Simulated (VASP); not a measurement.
# ScTa (P4mm) in VASP: relaxation of cell and atoms with PBE

Aim: the relaxation of cell and atoms of ScTa with PBE.

All numbers are computed with VASP 6.6.1; they aren't measurements. Logs are shortened: lines on timing, memory, paths and dates and some standing lists are left out, and cuts for length are marked.

**1. The cell of the first run**

It takes space group P4mm (No. 99, tetragonal). The conventional cell has a = 3.255 Å, b = 3.255 Å, c = 3.092 Å, α = 90.00°, β = 90.00°, γ = 90.00°. Sc (site symmetry 4mm) has 8 Ta at 2.49 to 3.15 Å and 6 Sc at 3.09 to 3.25 Å within 3.3 Å. Ta (site symmetry 4mm) has 8 Sc at 2.49 to 3.15 Å and 6 Ta at 3.09 to 3.25 Å within 3.3 Å.

**2. Relaxation of cell and atoms, PBE**

The input, INCAR:

```
SYSTEM = ScTa
PREC     = Accurate       ! precision mode
ENCUT    = 500            ! plane-wave cutoff, eV
EDIFF    = 1E-7           ! SCF threshold, eV
ISMEAR   = 0              ! smearing method
SIGMA    = 0.1            ! smearing width, eV
LREAL    = .FALSE.        ! projectors in reciprocal space
LASPH    = .TRUE.         ! aspherical terms in the spheres
NELM     = 120            ! most SCF steps
ALGO     = Normal         ! electronic algorithm
ISIF     = 3              ! what is computed and relaxed
LWAVE    = .FALSE.        ! write WAVECAR
LCHARG   = .FALSE.        ! write CHGCAR
GGA      = PE             ! functional
IBRION   = 2              ! ionic algorithm
NSW      = 90             ! ionic steps
EDIFFG   = -0.04          ! ionic threshold
GGA_COMPAT= .FALSE.      
NELMIN   = 4
```

The input, KPOINTS:

```
Automatic mesh
0
G
  6 6 6
  0 0 0
```

The input, POSCAR:

```
ScTa
1.0
    3.2545390600      0.0000000000      0.0000000000
    0.0000000000      3.2545390600      0.0000000000
    0.0000000000      0.0000000000      3.0924572200
Sc Ta
1 1
Direct
    0.5000000000      0.5000000000      0.5968595100
    0.0000000000      0.0000000000      0.9031404900
```

Potentials or basis: VASP PAW PBE potentials, release 64 (Sc_sv, Ta_pv).

The run is started by

```bash
cat potpaw_PBE.64/Sc_sv/POTCAR potpaw_PBE.64/Ta_pv/POTCAR > POTCAR
mpirun -np 1 vasp_std > vasp.out
```

OUTCAR:

```text
SYSTEM = ScTa
   PREC = Accurate
   ENCUT = 500
   EDIFF = 1E-7
   ISMEAR = 0
   LREAL = .FALSE.
   LASPH = .TRUE.
   NELM = 120
   ISIF = 3
   GGA = PE
   IBRION = 2
   NSW = 90
   EDIFFG = -0.04
   NELMIN = 4

 ion  position               nearest neighbor table
   1  0.500  0.500  0.597-   2 2.49   2 2.49   2 2.49   2 2.49   2 3.15   2 3.15   2 3.15   2 3.15

   2  0.000  0.000  0.903-   1 2.49   1 2.49   1 2.49   1 2.49   1 3.15   1 3.15   1 3.15   1 3.15

  LATTYP: Found a simple tetragonal cell.
 ALAT       =     3.2545390600
 C/A-ratio  =     0.9501982195

  Lattice vectors:

 A1 = (   3.2545390600,   0.0000000000,   0.0000000000)
 A2 = (   0.0000000000,   3.2545390600,   0.0000000000)
 A3 = (   0.0000000000,   0.0000000000,   3.0924572200)

Analysis of symmetry for initial positions (statically):
=====================================================================
 Subroutine PRICEL returns:
 Original cell was already a primitive cell.

 Routine SETGRP: Setting up the symmetry group for a
 simple tetragonal supercell.

 Subroutine GETGRP returns: Found  8 space group operations
 (whereof  8 operations were pure point group operations)
 out of a pool of 16 trial point group operations.

The static configuration has the point symmetry C_4v.

Analysis of symmetry for dynamics (positions and initial velocities):
=====================================================================
 Subroutine PRICEL returns:
 Original cell was already a primitive cell.

 Routine SETGRP: Setting up the symmetry group for a
 simple tetragonal supercell.

 Subroutine GETGRP returns: Found  8 space group operations
 (whereof  8 operations were pure point group operations)
 out of a pool of 16 trial point group operations.

The dynamic configuration has the point symmetry C_4v.

 Subroutine INISYM returns: Found  8 space group operations
 (whereof  8 operations are pure point group operations),
 and found     1 'primitive' translations

----------------------------------------------------------------------------------------

                                     Primitive cell

  volume of cell :      32.7554

  direct lattice vectors                    reciprocal lattice vectors
     3.254539060  0.000000000  0.000000000     0.307263174  0.000000000  0.000000000
     0.000000000  3.254539060  0.000000000     0.000000000  0.307263174  0.000000000
     0.000000000  0.000000000  3.092457220     0.000000000  0.000000000  0.323367448

  length of vectors
     3.254539060  3.254539060  3.092457220     0.307263174  0.307263174  0.323367448

  position of ions in fractional coordinates (direct lattice)
     0.500000000  0.500000000  0.596859510
     0.000000000  0.000000000  0.903140490

  ion indices of the primitive-cell ions
   primitive index   ion index
                 1           1
                 2           2

----------------------------------------------------------------------------------------

 KPOINTS: Automatic mesh

Automatic generation of k-mesh.
 Grid dimensions read from file:
 generate k-points for:    6    6    6

 Generating k-lattice:

  Cartesian coordinates                     Fractional coordinates (reciprocal lattice)
     0.051210529  0.000000000  0.000000000     0.166666667  0.000000000  0.000000000
     0.000000000  0.051210529  0.000000000     0.000000000  0.166666667  0.000000000
     0.000000000  0.000000000  0.053894575     0.000000000  0.000000000  0.166666667

  Length of vectors
     0.051210529  0.051210529  0.053894575

  Shift w.r.t. Gamma in fractional coordinates (k-lattice)
     0.000000000  0.000000000  0.000000000

 Subroutine IBZKPT returns following result:
 ===========================================

 Found     40 irreducible k-points:

 Following reciprocal coordinates:
            Coordinates               Weight
  0.000000  0.000000  0.000000      1.000000
  0.166667  0.000000  0.000000      4.000000
  0.333333  0.000000  0.000000      4.000000
  0.500000  0.000000  0.000000      2.000000
  0.166667  0.166667  0.000000      4.000000
  0.333333  0.166667  0.000000      8.000000
[... 16 lines left out ...]
  0.333333  0.000000  0.333333      8.000000
  0.500000  0.000000  0.333333      4.000000
 [... further k-points ...]
   k-points           NKPTS =     40   k-points in BZ     NKDIM =     40   number of bands    NBANDS=     15
   number of dos      NEDOS =    301   number of ions     NIONS =      2
   total plane-waves  NPLWV =  13824
   dimension x,y,z NGX =    24 NGY =   24 NGZ =   24
   dimension x,y,z NGXF=    48 NGYF=   48 NGZF=   48
   ions per type =               1   1
   NGX,Y,Z   is equivalent  to a cutoff of  12.26, 12.26, 12.90 a.u.
   NGXF,Y,Z  is equivalent  to a cutoff of  24.52, 24.52, 25.80 a.u.
 SYSTEM =  ScTa
   PREC   = accura    normal or accurate (medium, high low for compatibility)
   ISTART =      0    job   : 0-new  1-cont  2-samecut
   ICHARG =      2    charge: 1-file 2-atom 10-const
   ISPIN  =      1    spin polarized calculation?
   LNONCOLLINEAR =      F non collinear calculations
   LSORBIT =      F    spin-orbit coupling
   LASPH  =      T    aspherical Exc in radial PAW
   ENCUT  =  500.0 eV  36.75 Ry    6.06 a.u.   5.93  5.93  5.64*2*pi/ulx,y,z
   NELM   =    120;   NELMIN=  4; NELMDL= -5     # of ELM steps
   EDIFF  = 0.1E-06   stopping-criterion for ELM
   LREAL  =      F    real-space projection
   EDIFFG = -.4E-01   stopping-criterion for IOM
   NSW    =     90    number of steps for IOM
   IBRION =      2    ionic relax: 0-MD 1-quasi-New 2-CG
   NFREE  =      1    steps in history (QN), initial steepest desc. (CG)
   ISIF   =      3    stress and relaxation
   ISYM   =      2    0-nonsym 1-usesym 2-fastsym
   POTIM  = 0.5000    time-step for ionic-motion
   TEBEG  =    0.0;   TEEND  =   0.0 temperature during run
   PSTRESS=    0.0 pullay stress
   NELECT =      22.0000    total number of electrons
   NUPDOWN=      -1.0000    fix difference up-down
   EMIN   =  10.00;   EMAX   =-10.00  energy-range for DOS
   EFERMI =   0.00;   METHOD = LEGACY
   ISMEAR =     0;   SIGMA  =   0.10  broadening in eV -4-tet -1-fermi 0-gaus
   EFERMI_NEDOS =   21; number of points for ismear=-14 and -15
   IALGO  =     38    algorithm
   IMIX   =      4    mixing-type and parameters
     AMIX     =   0.40;   BMIX     =  1.00
     AMIX_MAG =   1.60;   BMIX_MAG =  1.00
  volume/ion in A,a.u.               =      16.38       110.52
  Fermi-wavevector in a.u.,A,eV,Ry     =   1.433689  2.709279 27.966272  2.055463
  Thomas-Fermi vector in A             =   2.553179
   LORBIT       =      0    0 simple, 1 ext, 2 COOP (PROOUT), +10 PAW based schemes
   GGA     = PE    functional components
   LHFCALC =     F    Hartree Fock is set to
   AEXX    =    0.0000 exact exchange contribution
   IVDW    =     0    specifies the selected vdW correction
   LEPSILON=     F    determine dielectric tensor
   LRPA    =     F    only Hartree local field effects (RPA)
 conjugate gradient relaxation of ions
 non-spin polarized calculation
 Gauss-broadening in eV      SIGMA  =   0.10
  energy-cutoff  :      500.00
  volume of cell :       32.76
 maximum number of plane-waves:       856
 NGX is ok and might be reduce to    24

--------------------------------------- Ionic step        1  -------------------------------------------

 number of electron      22.0000000 magnetization

 Free energy of the ion-electron system (eV)
  ---------------------------------------------------
  ext. energy  EPLUGINS =         0.00000000
  ---------------------------------------------------
  free energy    TOTEN  =       -15.22728057 eV

  energy without entropy =      -15.21742079  energy(sigma->0) =      -15.22235068

------------------------ aborting loop because EDIFF is reached ----------------------------------------

  FORCE on cell =-STRESS in cart. coord.  units (eV):
  Direction    XX          YY          ZZ          XY          YZ          ZX
  --------------------------------------------------------------------------------------
  -------------------------------------------------------------------------------------
  Total        9.6119552      9.6119552      3.0482521      0.0000000      0.0000000      0.0000000
  in kB      470.1534679    470.1534679    149.1003937      0.0000000      0.0000000      0.0000000
  external PRESSURE =     363.1357765 kB  Pullay stress =       0.0000000 kB
[... 23 lines left out ...]
--------------------------------------- Ionic step        2  -------------------------------------------

 number of electron      22.0000007 magnetization

 E-fermi :   3.0117     XC(G=0): -10.1316

 val. band max:        3.0065723996   @ k =   0.1667   0.0000   0.3333
 cond. band min:       3.0117698639   @ k =   0.3333   0.1667   0.5000
 fundamental gap:      0.0051974643
 Fermi energy:         3.0117216131

 k-point     1 :       0.0000    0.0000    0.0000
  band No.  band energies     occupation
      1     -46.4401      2.00000
      2     -31.7026      2.00000
      3     -31.7026      2.00000
      4     -31.6175      2.00000
      5     -25.0182      2.00000
      6     -25.0182      2.00000
      7     -25.0034      2.00000
      8      -2.7626      2.00000
      9       1.2364      2.00000
     10       1.4675      2.00000
     11       3.1182      0.13194
     12       4.5685      0.00000
     13       4.7352      0.00000
     14       4.7352      0.00000
[... 401 lines left out ...]
      2     -31.7460      2.00000
      3     -31.7092      2.00000
      4     -31.6875      2.00000
      5     -25.1292      2.00000
      6     -25.0302      2.00000
      7     -25.0067      2.00000
      8       0.4384      2.00000
      9       0.8867      2.00000
     10       2.6487      2.00000
     11       2.6641      2.00000
     12       3.1003      0.21026
     13       3.4532      0.00000
     14       5.0478      0.00000
     15       5.7558      0.00000

 [... further k-points ...]

------------------------ aborting loop because EDIFF is reached ----------------------------------------

  FORCE on cell =-STRESS in cart. coord.  units (eV):
  Direction    XX          YY          ZZ          XY          YZ          ZX
  --------------------------------------------------------------------------------------
  -------------------------------------------------------------------------------------
  Total       -5.1944136     -5.1944136     -6.0937482      0.0000000      0.0000000      0.0000000
  in kB     -155.9671900   -155.9671900   -182.9705630      0.0000000      0.0000000      0.0000000
  external PRESSURE =    -164.9683144 kB  Pullay stress =       0.0000000 kB
[... 53 lines left out ...]
  FREE ENERGIE OF THE ION-ELECTRON SYSTEM (eV)
  ---------------------------------------------------
  free  energy   TOTEN  =       -16.7733157045 eV

  energy  without entropy=      -16.7483125602  energy(sigma->0) =      -16.76081413

[... ionic steps 4 to 8 ...]

--------------------------------------- Ionic step        9  -------------------------------------------

 number of electron      21.9999989 magnetization

------------------------ aborting loop because EDIFF is reached ----------------------------------------
[... 67 lines left out ...]
--------------------------------------- Ionic step       11  -------------------------------------------

 number of electron      21.9999996 magnetization

 Free energy of the ion-electron system (eV)
  ---------------------------------------------------
  ext. energy  EPLUGINS =         0.00000000
  ---------------------------------------------------
  free energy    TOTEN  =       -17.26116581 eV

  energy without entropy =      -17.25071535  energy(sigma->0) =      -17.25594058

 E-fermi :   4.8065     XC(G=0): -11.3459

 val. band max:        4.8037123505   @ k =   0.5000   0.0000   0.1667
 cond. band min:       4.8277722977   @ k =   0.1667   0.0000   0.1667
 fundamental gap:      0.0240599472
 Fermi energy:         4.8065228647

 k-point     1 :       0.0000    0.0000    0.0000
  band No.  band energies     occupation
      1     -43.8500      2.00000
      2     -29.2859      2.00000
      3     -29.2859      2.00000
      4     -29.0121      2.00000
      5     -22.4529      2.00000
      6     -22.4529      2.00000
      7     -22.2799      2.00000
      8      -1.8140      2.00000
      9       2.0624      2.00000
     10       2.3111      2.00000
     11       4.6620      1.95901
     12       6.5140      0.00000
     13       7.3920      0.00000
     14       7.3920      0.00000
[... 401 lines left out ...]
      2     -29.5415      2.00000
      3     -29.2774      2.00000
      4     -29.2168      2.00000
      5     -22.7428      2.00000
      6     -22.4609      2.00000
      7     -22.4091      2.00000
      8       1.8139      2.00000
      9       2.0539      2.00000
     10       3.9157      2.00000
     11       4.1173      2.00000
     12       5.4381      0.00000
     13       5.9517      0.00000
     14       7.5599      0.00000
     15       8.2953      0.00000

 [... further k-points ...]

------------------------ aborting loop because EDIFF is reached ----------------------------------------

  FORCE on cell =-STRESS in cart. coord.  units (eV):
  Direction    XX          YY          ZZ          XY          YZ          ZX
  --------------------------------------------------------------------------------------
  -------------------------------------------------------------------------------------
  Total       -0.0435184     -0.0435184      0.0351599      0.0000000      0.0000000      0.0000000
  in kB       -1.7199815     -1.7199815      1.3896274      0.0000000      0.0000000      0.0000000
  external PRESSURE =      -0.6834452 kB  Pullay stress =       0.0000000 kB
[... 17 lines left out ...]
  FREE ENERGIE OF THE ION-ELECTRON SYSTEM (eV)
  ---------------------------------------------------
  free  energy   TOTEN  =       -17.2611658130 eV

  energy  without entropy=      -17.2507153485  energy(sigma->0) =      -17.25594058

 reached required accuracy - stopping structural energy minimisation
```

Wall time 2.1 min (1 thread of Intel Xeon 8481C, shared host); peak memory 0.16 GiB.

What came out:

- Free energy: -17.2612 eV
- Relaxed volume: 20.27 Å³/atom
- Relaxed cell: a = 3.738 Å, b = 3.738 Å, c = 2.900 Å, α = 90.00°, β = 90.00°, γ = 90.00°
- Space group after relaxing (to 0.1 Å): P4/mmm (No. 123)
- Energy gained by relaxing: 1016.9 meV/atom
- Ionic steps: 11
- Pressure after relaxing: -0.1 GPa
- Largest force after relaxing: 0.013 eV/Å
- Band gap on the k mesh: zero (bands 11 and 12 overlap by 0.73 eV)

Forces on the atoms (eV/Å):
```
Sc   0.000  0.000 -0.013
Ta   0.000  0.000  0.013
```

Step by step:
```
step  energy change (eV)  largest force (eV/Å)  pressure (GPa)  volume (Å³)
   1              0.0000                3.4214           36.31        32.76
   2             -1.0562                0.6888          -16.50        53.36
   3             -1.5460                1.5940           -5.62        44.32
   4             -1.5462                1.6281           -5.11        44.06
   5             -1.8757                1.0549           -2.22        41.73
   6             -1.8965                0.4604           10.21        37.39
   7             -2.0042                0.4828            2.32        39.66
   8             -2.0096                0.2899            3.88        39.11
   9             -2.0221                0.1754           -2.09        41.44
  10             -2.0327                0.0055            0.16        40.47
  11             -2.0339                0.0133           -0.07        40.54
```

Final structure:
```cif
data_structure
_symmetry_space_group_name_H-M 'P 1'
_symmetry_Int_Tables_number 1
_cell_length_a 3.7385
_cell_length_b 3.7385
_cell_length_c 2.9005
_cell_angle_alpha 90.000
_cell_angle_beta 90.000
_cell_angle_gamma 90.000
_cell_volume 40.54
loop_
_atom_site_label
_atom_site_type_symbol
_atom_site_fract_x
_atom_site_fract_y
_atom_site_fract_z
_atom_site_occupancy
Sc1 Sc 0.50000 0.50000 0.50046 1
Ta1 Ta 0.00000 0.00000 0.99954 1
```

Caveat: the volume moved by over 15 % at a fixed basis, so the end points are rough; spin-orbit coupling is left out, which moves the levels of the heavy elements.

The gap in the log of VASP goes by the Fermi energy; the results here count the filled bands.